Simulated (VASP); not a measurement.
# MoS2 in VASP: further runs

The runs below take MoS2 through single point, with PBEsol.

All numbers are computed with VASP 6.6.1; they aren't measurements. Logs are shortened: lines on timing, memory, paths and dates and some standing lists are left out, and cuts for length are marked.

### Step 1. The cell of the first run

The cell holds a slab with vacuum, 15 atoms: a = 3.143 Å, b = 6.540 Å, c = 27.211 Å, α = 90.00°, β = 90.00°, γ = 90.00°.

### Step 2. Single point, PBEsol

Contents of INCAR:

```
PREC = Accurate
ENCUT = 520
EDIFF = 1E-6
ISMEAR = 0
SIGMA = 0.05
LREAL = Auto
LASPH = True
NELM = 60
ALGO = Normal
ISIF = 2
LWAVE = False
LCHARG = False
LDIPOL = True
IDIPOL = 3
DIPOL = 0.5 0.5 0.505
GGA = PS
NBANDS = 78
```

Contents of KPOINTS:

```
Automatic mesh
0
Gamma
  8 4 1
```

Contents of POSCAR:

```
MoS2
1.0
    3.1431208307      0.0000000000      0.0000000000
    0.0000000000      6.5400925761      0.0000000000
    0.0000000000      0.0000000000     27.2110174743
S Mo
10 5
Direct
    0.5000000000     -0.0093714646      0.2520979785
    0.0000000000      0.6273384492      0.3383614641
    0.0000000000      0.0949004263      0.3715907190
    0.5000000000      0.5124472700      0.4362157234
    0.5000000000      0.9698367855      0.4687573608
    0.0000000000      0.3945206032      0.5318598756
    0.0000000000      0.8511745089      0.5648162756
    0.5000000000      0.2660235193      0.6275743886
    0.5000000000      0.7327158780      0.6626770882
    0.0000000000      0.2524890581      0.7487976740
    0.5000000000      0.8965975365      0.3262307403
    0.0000000000      0.7800107374      0.4209545853
    0.5000000000      0.6624753704      0.5163529175
    0.0000000000      0.5448568944      0.6122415933
    0.5000000000      0.4191868935      0.7015734991
```

Potentials or basis: VASP PAW PBE potentials, release 64 (S, Mo_sv).

Command:

```console
$ cat potpaw_PBE.64/S/POTCAR potpaw_PBE.64/Mo_sv/POTCAR > POTCAR
$ mpirun -np 1 vasp_std > vasp.out
```

OUTCAR:

```text
PREC = Accurate
   ENCUT = 520
   EDIFF = 1E-6
   ISMEAR = 0
   LREAL = Auto
   LASPH = True
   NELM = 60
   ISIF = 2
   GGA = PS

 ion  position               nearest neighbor table
   1  0.500  0.991  0.252-  11 2.11
   2  0.000  0.627  0.338-  11 2.38  11 2.38  12 2.46
   3  0.000  0.095  0.372-  11 2.38  11 2.38  12 2.46
   4  0.500  0.512  0.436-  12 2.39  12 2.39  13 2.39
   5  0.500  0.970  0.469-  12 2.39  12 2.39  13 2.39
   6  0.000  0.395  0.532-  13 2.39  13 2.39  14 2.40
   7  0.000  0.851  0.565-  14 2.38  13 2.39  13 2.39
   8  0.500  0.266  0.628-  15 2.25  14 2.44  14 2.44
   9  0.500  0.733  0.663-  15 2.31  14 2.42  14 2.42
  10  0.000  0.252  0.749-  15 2.30  15 2.30
  11  0.500  0.897  0.326-   1 2.11   3 2.38   3 2.38   2 2.38   2 2.38  12 3.11  12 3.11
  12  0.000  0.780  0.421-   5 2.39   5 2.39   4 2.39   4 2.39   3 2.46   2 2.46  11 3.11  11 3.11
                            13 3.13  13 3.13
  13  0.500  0.662  0.516-   4 2.39   5 2.39   6 2.39   6 2.39   7 2.39   7 2.39  12 3.13  12 3.13
                            14 3.14  14 3.14
  14  0.000  0.545  0.612-   7 2.38   6 2.40   9 2.42   9 2.42   8 2.44   8 2.44  15 3.01  15 3.01
                            13 3.14  13 3.14
  15  0.500  0.419  0.702-   8 2.25  10 2.30  10 2.30   9 2.31  14 3.01  14 3.01

  LATTYP: Found a simple orthorhombic cell.
 ALAT       =     3.1431208307
 B/A-ratio  =     2.0807639694
 C/A-ratio  =     8.6573246591

  Lattice vectors:

 A1 = (   3.1431208307,   0.0000000000,   0.0000000000)
 A2 = (   0.0000000000,   6.5400925761,   0.0000000000)
 A3 = (   0.0000000000,   0.0000000000,  27.2110174743)

Analysis of symmetry for initial positions (statically):
=====================================================================
 Subroutine PRICEL returns:
 Original cell was already a primitive cell.

 Routine SETGRP: Setting up the symmetry group for a
 simple orthorhombic supercell.

 Subroutine GETGRP returns: Found  2 space group operations
 (whereof  2 operations were pure point group operations)
 out of a pool of  8 trial point group operations.

The static configuration has the point symmetry C_1h.

Analysis of symmetry for dynamics (positions and initial velocities):
=====================================================================
 Subroutine PRICEL returns:
 Original cell was already a primitive cell.

[... 145 lines left out ...]
  Fermi-wavevector in a.u.,A,eV,Ry     =   1.006528  1.902063 13.784054  1.013099
  Thomas-Fermi vector in A             =   2.139276
   LORBIT       =      0    0 simple, 1 ext, 2 COOP (PROOUT), +10 PAW based schemes
   GGA     = PS    functional components
   LHFCALC =     F    Hartree Fock is set to
   AEXX    =    0.0000 exact exchange contribution
   IVDW    =     0    specifies the selected vdW correction
   LEPSILON=     F    determine dielectric tensor
   LRPA    =     F    only Hartree local field effects (RPA)
 non-spin polarized calculation
 Gauss-broadening in eV      SIGMA  =   0.05
  energy-cutoff  :      520.00
  volume of cell :      559.36
 maximum number of plane-waves:     15124
 NGX is ok and might be reduce to    24

 dipolmoment           0.000000      0.000000      1.257456 electrons x Angstroem

 number of electron     130.0000005 magnetization

 dipolmoment           0.000000      0.000000     -0.033053 electrons x Angstroem

 Free energy of the ion-electron system (eV)
  ---------------------------------------------------
  ext. energy  EPLUGINS =         0.00000000
  ---------------------------------------------------
  free energy    TOTEN  =      -113.18232723 eV

  energy without entropy =     -113.17462758  energy(sigma->0) =     -113.17847740

 E-fermi :   0.7703     XC(G=0):  -5.9806

 val. band max:        0.7457909114   @ k =   0.1250   0.5000   0.0000
 cond. band min:       0.8046068134   @ k =   0.3750   0.5000   0.0000
 fundamental gap:      0.0588159020
 Fermi energy:         0.7702750188

 k-point     1 :       0.0000    0.0000    0.0000
  band No.  band energies     occupation
      1     -60.6482      2.00000
      2     -60.5750      2.00000
      3     -60.5572      2.00000
      4     -60.5240      2.00000
      5     -60.3939      2.00000
      6     -34.9900      2.00000
[... 1189 lines left out ...]
     76       3.2855      0.00000
     77       3.4506      0.00000
 [bands above 77 left out]

------------------------ aborting loop because EDIFF is reached ----------------------------------------

 vacuum level on the upper side and lower side of the slab       (xc-potential included)        -0.540        -0.270

  FORCE on cell =-STRESS in cart. coord.  units (eV):
  Direction    XX          YY          ZZ          XY          YZ          ZX
  --------------------------------------------------------------------------------------
  -------------------------------------------------------------------------------------
  Total       -2.5964436     -0.1081798     -0.1561406      0.0000000      0.0416472      0.0000000
  in kB       -7.4370333     -0.3098610     -0.4472360      0.0000000      0.1192906      0.0000000
  external PRESSURE =      -2.7313768 kB  Pullay stress =       0.0000000 kB

 VOLUME and BASIS-vectors are now :
 -----------------------------------------------------------------------------
  energy-cutoff  :      520.00
  volume of cell :      559.36
      direct lattice vectors                 reciprocal lattice vectors
     3.143120831  0.000000000  0.000000000     0.318155125  0.000000000  0.000000000
     0.000000000  6.540092576  0.000000000     0.000000000  0.152903034  0.000000000
     0.000000000  0.000000000 27.211017474     0.000000000  0.000000000  0.036749820

 POSITION                                       TOTAL-FORCE (eV/Angst)
 -----------------------------------------------------------------------------------
      1.57156      6.47880      6.85984         0.000000     -0.007122      0.013566
      0.00000      4.10285      9.20716         0.000000     -0.012402     -0.006671
      0.00000      0.62066     10.11136         0.000000      0.006548     -0.001753
      1.57156      3.35145     11.86987         0.000000     -0.002042     -0.000951
      1.57156      6.34282     12.75536         0.000000      0.003041      0.000249
      0.00000      2.58020     14.47245         0.000000      0.000633     -0.009127
      0.00000      5.56676     15.36923         0.000000     -0.000653      0.009211
      1.57156      1.73982     17.07694         0.000000     -0.006527     -0.005567
      1.57156      4.79203     18.03212         0.000000      0.001182     -0.000998
      0.00000      1.65130     20.37555         0.000000     -0.014445      0.010640
      1.57156      5.86383      8.87707         0.000000      0.018618     -0.021154
      0.00000      5.10134     11.45460         0.000000     -0.009015      0.002989
      1.57156      4.33265     14.05049         0.000000     -0.007855      0.003474
      0.00000      3.56341     16.65972         0.000000      0.015178     -0.001603
      1.57156      2.74152     19.09053         0.000000      0.014862      0.007696
 -----------------------------------------------------------------------------------
    total drift:                                0.000000     -0.002270     -0.006969

  FREE ENERGIE OF THE ION-ELECTRON SYSTEM (eV)
  ---------------------------------------------------
  free  energy   TOTEN  =      -113.1823272263 eV

  energy  without entropy=     -113.1746275833  energy(sigma->0) =     -113.17847740

 vacuum level on the upper side and lower side of the slab         5.579         5.856
```

OSZICAR:

```text
N       E                     dE             d eps       ncg     rms          rms(c)
DAV:   1     0.111058193622E+04    0.11106E+04   -0.68974E+04  2980   0.143E+03
DAV:   2    -0.279176487630E+02   -0.11385E+04   -0.11090E+04  2914   0.339E+02
DAV:   3    -0.116669980579E+03   -0.88752E+02   -0.86841E+02  2752   0.848E+01
[... 17 lines left out ...]
DAV:  21    -0.113182873604E+03    0.17205E-03   -0.13697E-04  3008   0.626E-02    0.230E-01
DAV:  22    -0.113182603165E+03    0.27044E-03   -0.84354E-04  3112   0.133E-01    0.151E-01
DAV:  23    -0.113182348306E+03    0.25486E-03   -0.25922E-04  3296   0.120E-01    0.972E-02
DAV:  24    -0.113182327447E+03    0.20859E-04   -0.88725E-05  2776   0.336E-02    0.783E-02
DAV:  25    -0.113182327226E+03    0.22088E-06   -0.97543E-06  2528   0.947E-03
   1 F= -.11318233E+03 E0= -.11317848E+03  d E =-.769964E-02
```

Run time: 12 min. Hardware: 1 thread of Intel Xeon 6975P-C (Granite Rapids), shared host; peak memory 0.77 GiB.

What came out:

```
Free energy            : -113.1823 eV
Largest force          : 0.028 eV/Å
Band gap on the k mesh : zero (bands 65 and 66 overlap by 0.58 eV)
```

Forces in eV/Å, atoms in the order of the input:
```
S    0.000 -0.007  0.014
S    0.000 -0.012 -0.007
S    0.000  0.007 -0.002
S    0.000 -0.002 -0.001
S    0.000  0.003  0.000
S    0.000  0.001 -0.009
S    0.000 -0.001  0.009
S    0.000 -0.007 -0.006
S    0.000  0.001 -0.001
S    0.000 -0.014  0.011
Mo   0.000  0.019 -0.021
Mo   0.000 -0.009  0.003
Mo   0.000 -0.008  0.003
Mo   0.000  0.015 -0.002
Mo   0.000  0.015  0.008
```

Levels at points of the mesh, in eV from the Fermi level:
```csv
k point,band 63,band 64,band 65,band 66,band 67,band 68
"(0.00, 0.00, 0.00)",-0.88,-0.75,-0.42,-0.15,0.28,0.89
"(0.50, 0.00, 0.00)",-0.97,-0.71,0.43,0.64,0.76,1.38
"(0.00, 0.50, 0.00)",-0.53,-0.35,-0.10,-0.09,0.28,0.81
"(0.50, 0.50, 0.00)",-1.02,-0.62,0.42,0.44,0.89,1.55
```

Caveat: the PAW data sets were made with another functional, which shifts forces and pressure a little.

### Step 3. Single point, PBEsol

Contents of INCAR:

```
SYSTEM = MoS2
PREC = Accurate
ENCUT = 520
EDIFF = 1E-7
ISMEAR = 0
SIGMA = 0.5
LREAL = Auto
LASPH = .TRUE.
NELM = 100
ALGO = Normal
ISIF = 2
LWAVE = .FALSE.
LCHARG = .TRUE.
LDIPOL = .TRUE.
IDIPOL = 3
DIPOL = 0.5 0.5 0.505
GGA = PS
LELF = .TRUE.
LVHAR = .TRUE.
LVACPOTAV = .TRUE.
NBANDS = 78
```

Contents of KPOINTS:

```
regular mesh
0
G
  8 4 1
  0 0 0
```

Contents of POSCAR:

```
MoS2
1.0
    3.1431208307      0.0000000000      0.0000000000
    0.0000000000      6.5400925761      0.0000000000
    0.0000000000      0.0000000000     27.2110174743
S Mo
10 5
Direct
    0.5000000000      0.1903528276      0.2756236516
    0.0000000000      0.6170850351      0.3399526325
    0.0000000000      0.0748681500      0.3717295806
    0.5000000000      0.5016003575      0.4360585615
    0.5000000000      0.9593834724      0.4678355096
    0.0000000000      0.3861156799      0.5321644904
    0.0000000000      0.8438987947      0.5639414385
    0.5000000000      0.2706310022      0.6282704194
    0.5000000000      0.7284141171      0.6600473675
    0.0000000000      0.1551463246      0.7243763484
    0.5000000000      0.8845106962      0.3238085187
    0.0000000000      0.7690260186      0.4199144477
    0.5000000000      0.6535413410      0.5160203767
    0.0000000000      0.5380566634      0.6121263056
    0.5000000000      0.4225719858      0.7082322346
```

Potentials or basis: VASP PAW PBE potentials, release 64 (S, Mo_sv).

Command:

```console
$ cat potpaw_PBE.64/S/POTCAR potpaw_PBE.64/Mo_sv/POTCAR > POTCAR
$ mpirun -np 1 vasp_std > vasp.out
```

It took 22 min on 1 thread of Intel Xeon 6975P-C (Granite Rapids), shared host; peak memory 0.77 GiB.

The run converged. Its results:

```yaml
Free_energy: -111.6298 eV
Largest_force: 3.287 eV/Å
Band_gap_on_the_k_mesh: zero (bands 65 and 66 overlap by 0.53 eV)
```

Forces in eV/Å, atoms in the order of the input:
```
S    0.000 -1.750  0.172
S    0.000 -0.133 -0.951
S    0.000 -0.655 -0.337
S    0.000  0.013  0.022
S    0.000  0.043 -0.078
S    0.000 -0.025  0.009
S    0.000  0.004 -0.017
S    0.000  0.351  0.885
S    0.000 -0.118  0.857
S    0.000  2.042  0.463
Mo   0.000  2.640  0.918
Mo   0.000 -0.118  0.261
Mo   0.000 -0.011 -0.013
Mo   0.000  0.120  0.052
Mo   0.000 -2.404 -2.243
```

Levels at points of the mesh, in eV from the Fermi level:
| k point | band 62 | band 63 | band 64 | band 65 | band 66 | band 67 | band 68 | band 69 |
| --- | --- | --- | --- | --- | --- | --- | --- | --- |
| (0.00, 0.00, 0.00) | -1.11 | -0.81 | -0.73 | 0.09 | 0.52 | 0.58 | 0.80 | 1.31 |
| (0.50, 0.00, 0.00) | -1.22 | -0.90 | -0.29 | 0.13 | 0.16 | 0.27 | 1.15 | 1.48 |
| (0.00, 0.50, 0.00) | -0.97 | -0.45 | -0.10 | 0.31 | 0.58 | 0.64 | 0.81 | 1.34 |
| (0.50, 0.50, 0.00) | -1.15 | -0.77 | -0.59 | 0.22 | 0.23 | 0.44 | 1.24 | 1.62 |

Caveat: so wide a smearing shifts energies and pressures; the PAW data sets were made with another functional, which shifts forces and pressure a little.

The gap in the log of VASP goes by the Fermi energy; the results here count the filled bands.